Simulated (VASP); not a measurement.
# YbB2 (P6/mmm) in VASP: settings compared, part 3 of 3

VASP 6.6.1.

## (7) Single point, r2SCAN, collinear spin, ferromagnetic start

POSCAR reads:

```
YbB2
1.0
    3.2503000000      0.0000000000      0.0000000000
   -1.6251500000      2.8148423699      0.0000000000
    0.0000000000      0.0000000000      3.7315000000
Yb B
1 2
Direct
    0.0000000000      0.0000000000      0.0000000000
    0.6666666667      0.3333333333      0.5000000000
    0.3333333333      0.6666666667      0.5000000000
```

INCAR.step1 reads:

```
SYSTEM = YbB2
ALGO     = Normal         ! electronic algorithm
EDIFF    = 1E-4           ! SCF threshold, eV
ENCUT    = 520            ! plane-wave cutoff, eV
GGA      = PE             ! functional
ISMEAR   = -1             ! smearing method
ISPIN    = 2              ! spin polarisation
LASPH    = .TRUE.         ! aspherical terms in the spheres
LCHARG   = .FALSE.        ! write CHGCAR
LMAXMIX  = 6              ! l up to which the mixer works
LREAL    = .FALSE.        ! projectors in reciprocal space
LWAVE    = .TRUE.         ! write WAVECAR
MAGMOM   = 1 0 0          ! initial moments
NBANDS   = 26             ! bands
NELM     = 150            ! most SCF steps
PREC     = Accurate       ! precision mode
SIGMA    = 0.05           ! smearing width, eV
```

INCAR.step2 reads:

```
SYSTEM = YbB2
ALGO     = Normal         ! electronic algorithm
EDIFF    = 1E-6           ! SCF threshold, eV
ENCUT    = 520            ! plane-wave cutoff, eV
ISIF     = 2              ! what is computed and relaxed
ISMEAR   = -1             ! smearing method
ISPIN    = 2              ! spin polarisation
ISTART   = 1            
LASPH    = .TRUE.         ! aspherical terms in the spheres
LCHARG   = .TRUE.         ! write CHGCAR
LELF     = .TRUE.         ! ELF
LMAXMIX  = 6              ! l up to which the mixer works
LMIXTAU  = .TRUE.       
LORBIT   = 11             ! projections on sites
LREAL    = .FALSE.        ! projectors in reciprocal space
LVHAR    = .TRUE.       
LWAVE    = .FALSE.        ! write WAVECAR
MAGMOM   = 1 0 0          ! initial moments
METAGGA  = R2SCAN         ! meta-GGA
NBANDS   = 26             ! bands
NELM     = 150            ! most SCF steps
PREC     = Accurate       ! precision mode
SIGMA    = 0.05           ! smearing width, eV
```

KPOINTS reads:

```
k-points
0
G
  11 11 8
  0 0 0
```

Potentials or basis: VASP PAW PBE potentials, release 64 (Yb, B).

The run is started by

```bash
cat potpaw_PBE.64/Yb/POTCAR potpaw_PBE.64/B/POTCAR > POTCAR
cp INCAR.step1 INCAR
mpirun -np 1 vasp_std > vasp.out
cp INCAR.step2 INCAR
mpirun -np 1 vasp_std > vasp.out
```

OUTCAR:

```text
SYSTEM = YbB2
   EDIFF = 1E-6
   ENCUT = 520
   ISIF = 2
   ISMEAR = -1
   ISPIN = 2
   ISTART = 1
   LASPH = .TRUE.
   LORBIT = 11
   LREAL = .FALSE.
   METAGGA = R2SCAN
   NELM = 150
   PREC = Accurate

 ion  position               nearest neighbor table
   1  0.000  0.000  0.000-   2 2.65   3 2.65   2 2.65   3 2.65   3 2.65   3 2.65   2 2.65   2 2.65
                             2 2.65   2 2.65   3 2.65   3 2.65
   2  0.667  0.333  0.500-   3 1.88   3 1.88   3 1.88   1 2.65   1 2.65   1 2.65   1 2.65   1 2.65
                             1 2.65
   3  0.333  0.667  0.500-   2 1.88   2 1.88   2 1.88   1 2.65   1 2.65   1 2.65   1 2.65   1 2.65
                             1 2.65

  LATTYP: Found a hexagonal cell.
 ALAT       =     3.2503000000
 C/A-ratio  =     1.1480478725

  Lattice vectors:

 A1 = (   3.2503000000,   0.0000000000,   0.0000000000)
 A2 = (  -1.6251500000,   2.8148423699,   0.0000000000)
 A3 = (   0.0000000000,   0.0000000000,   3.7315000000)

[... 901 lines left out ...]
      2     -20.0554      1.00000
      3     -19.7496      1.00000
      4     -19.7495      1.00000
      5      -7.7417      1.00000
      6       2.3613      1.00000
[... 685 lines left out ...]
     25      17.5314      0.00000
     26      23.9639      0.00000

 [... further k-points ...]
[... 5 lines left out ...]
  --------------------------------------------------------------------------------------
  -------------------------------------------------------------------------------------
  Total       -0.1905157     -0.1905157      1.5506409      0.0000000      0.0000000      0.0000000
  in kB       -8.9408819     -8.9408819     72.7714170      0.0000000      0.0000000      0.0000000
  external PRESSURE =      18.2965511 kB  Pullay stress =       0.0000000 kB

 VOLUME and BASIS-vectors are now :
 -----------------------------------------------------------------------------
  energy-cutoff  :      520.00
  volume of cell :       34.14
      direct lattice vectors                 reciprocal lattice vectors
     3.250300000  0.000000000  0.000000000     0.307663908  0.177629840  0.000000000
    -1.625150000  2.814842370  0.000000000     0.000000000  0.355259680  0.000000000
     0.000000000  0.000000000  3.731500000     0.000000000  0.000000000  0.267988744

 POSITION                                       TOTAL-FORCE (eV/Angst)
 -----------------------------------------------------------------------------------
      0.00000      0.00000      0.00000         0.000000      0.000000      0.000000
      1.62515      0.93828      1.86575        -0.000000      0.000000      0.000000
     -0.00000      1.87656      1.86575         0.000000     -0.000000      0.000000
 -----------------------------------------------------------------------------------
    total drift:                               -0.000000      0.000000     -0.000000

  FREE ENERGIE OF THE ION-ELECTRON SYSTEM (eV)
  ---------------------------------------------------
  free  energy   TOTEN  =       -51.7130960668 eV

  energy  without entropy=      -51.6790227725  energy(sigma->0) =      -51.69605942

 total charge

# of ion       s       p       d       f       tot
--------------------------------------------------
    1        2.159   6.132   0.585  13.357  22.233
    2        0.684   1.161   0.000   0.000   1.845
    3        0.684   1.161   0.000   0.000   1.845
--------------------------------------------------
tot          3.526   8.455   0.585  13.357  25.923

 magnetization (x)

# of ion       s       p       d       f       tot
--------------------------------------------------
    1        0.000   0.007   0.015  -0.347  -0.325
    2       -0.000  -0.007   0.000   0.000  -0.007
    3       -0.000  -0.007   0.000   0.000  -0.007
--------------------------------------------------
tot         -0.000  -0.007   0.015  -0.347  -0.339
```

OSZICAR.step1:

```text
N       E                     dE             d eps       ncg     rms          rms(c)
DAV:   1     0.147634017184E+03    0.14763E+03   -0.99888E+03 12150   0.742E+03
DAV:   2    -0.514572718833E+00   -0.14815E+03   -0.13462E+03 11078   0.669E+02
[... 22 lines left out ...]
DAV:  25    -0.181753305520E+02   -0.67210E-03   -0.47085E-05  5156   0.131E-01    0.458E+01
DAV:  26    -0.181658257280E+02    0.95048E-02   -0.78067E-04 10044   0.701E-01    0.417E+01
DAV:  27    -0.181327553222E+02    0.33070E-01   -0.13751E-02 12350   0.152E+00    0.215E+01
DAV:  28    -0.181204709975E+02    0.12284E-01   -0.13373E-02 13666   0.168E+00    0.109E+01
DAV:  29    -0.181181982025E+02    0.22728E-02   -0.47920E-03 14274   0.102E+00    0.360E+00
DAV:  30    -0.181177967211E+02    0.40148E-03   -0.91337E-04 11876   0.802E-01    0.192E+00
DAV:  31    -0.181177723025E+02    0.24419E-04   -0.16114E-04  9694   0.152E-01
   1 F= -.18117772E+02 E0= -.18101976E+02  d E =-.315931E-01  mag=    -0.0999
```

It took 9.5 min on 1 thread of Intel Xeon 6975P-C (Granite Rapids), shared host; peak memory 0.27 GiB.

Results:

```
Free energy                                           : -51.7131 eV
Pressure                                              : 1.8 GPa
Net moment                                            : -0.33 μB per cell
Site moments                                          : Yb -0.33; B -0.01 μB
Valence electrons inside the program's atomic spheres : Yb 22.23; B 1.84
```

Stress tensor (GPa, compression positive):
```
-0.89  0.00  0.00
 0.00 -0.89  0.00
 0.00  0.00  7.28
```

Caveat: the stress differs along the axes, from -1 to 7 GPa; the PAW data sets were made with another functional, which shifts forces and pressure a little; spin-orbit coupling is left out, which moves the levels of the heavy elements. The state reached can hang on the start; a lower one may exist.

## (8) Summary

```tsv
level	k mesh	smearing	gap on the mesh (eV)	pressure (GPa)	moment (μB)
PBE	8 × 8 × 7	methfessel-paxton 0.1 eV	none	3.0	0.08
PBE	8 × 8 × 6	gaussian 0.1 eV	none	2.7	0.01
r2SCAN	8 × 8 × 7	fermi-dirac 0.05 eV	none	2.3	0.36
PBE	11 × 11 × 8	methfessel-paxton 0.1 eV	none	2.4	0.10
r2SCAN	11 × 11 × 8	fermi-dirac 0.05 eV	none	1.8	0.33
```

Alike in all rows: task single point; potentials or basis VASP PAW PBE potentials, release 64 (Yb, B); spin collinear, ferromagnetic start; cell as given; cutoff (eV) 520.

The pressure there spans 1.8 GPa (r2SCAN) to 3.0 GPa (PBE); a positive pressure means that this level wants a larger cell, a negative one a smaller.

Caveats: spin-orbit coupling is left out, which moves the levels of the heavy elements; the stress differs along the axes, from -0 to 8 GPa (at least some runs); the PAW data sets were made with another functional, which shifts forces and pressure a little (at least some runs); the stress differs along the axes, from 0 to 9 GPa (at least some runs); the stress differs along the axes, from -1 to 7 GPa (at least some runs).

Absolute energies hang on the potentials; compare differences alone.
